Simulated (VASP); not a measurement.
Zn4S3O:

```xyz
8
Lattice="3.6587 0.0000 0.0000 0.0000 3.6587 0.0000 0.0000 0.0000 10.3483" Properties=species:S:1:pos:R:3 pbc="T T T"
Zn    1.8293    0.0000    6.4677
Zn    0.0000    1.8293    9.0548
Zn    1.8293    0.0000    1.2935
Zn    0.0000    1.8293    3.8806
S     0.0000    0.0000    7.7612
S     1.8293    1.8293    0.0000
S     0.0000    0.0000    2.5871
O     1.8293    1.8293    5.1742
```

| Item | Value |
| --- | --- |
| Program | VASP 6.6.1 |
| Task | relaxation of cell and atoms |
| Functional | PBE |
| Potentials or basis | VASP PAW PBE potentials, release 64 (Zn, S, O) |
| Cutoff | 600 eV |
| k mesh | 6 × 6 × 2 |
| Occupations | gaussian, width 0.1 eV |
| Spin | no spin polarisation |

At the start: pressure 5.7 GPa; volume 17.32 Å³/atom.

Task: Where does the relaxation end?

Result: Over 11 steps the energy falls by 115.5 meV/atom and the volume is 17.95 Å³/atom (+3.6 %); space group P-4m2 (No. 115, to 0.1 Å) before and after.

Step by step:
```tsv
step	energy change (eV)	largest force (eV/Å)	pressure (GPa)	volume (Å³)
1	0.0000	2.1952	5.67	138.52
2	-0.4564	0.9662	-2.47	151.18
3	-0.4570	0.9314	-2.69	151.63
4	-0.6592	0.6303	-1.56	148.14
5	-0.8009	0.6392	1.58	141.22
6	-0.8048	0.6410	1.04	142.22
7	-0.8879	0.3636	0.00	143.62
8	-0.9110	0.2564	-0.81	144.92
9	-0.9205	0.0612	0.64	142.26
10	-0.9221	0.0626	0.25	142.97
11	-0.9236	0.0366	-0.08	143.56
```

Final structure:
```
CELL_PARAMETERS angstrom
3.73232 0.00000 0.00000
0.00000 3.73232 0.00000
0.00000 0.00000 10.30592
ATOMIC_POSITIONS crystal
Zn 0.50000 0.00000 0.59109
Zn 0.00000 0.50000 0.86250
Zn 0.50000 0.00000 0.13750
Zn 0.00000 0.50000 0.40891
S 0.00000 0.00000 0.72657
S 0.50000 0.50000 0.00000
S 0.00000 0.00000 0.27343
O 0.50000 0.50000 0.50000
```

Cost: the PBE cell relaxation behind this (8 atoms in its input) took 14 min on one MPI rank of virtual AMD Turin. Launch command: `mpirun -np 1 vasp_std > vasp.out`. The host was shared with other jobs.
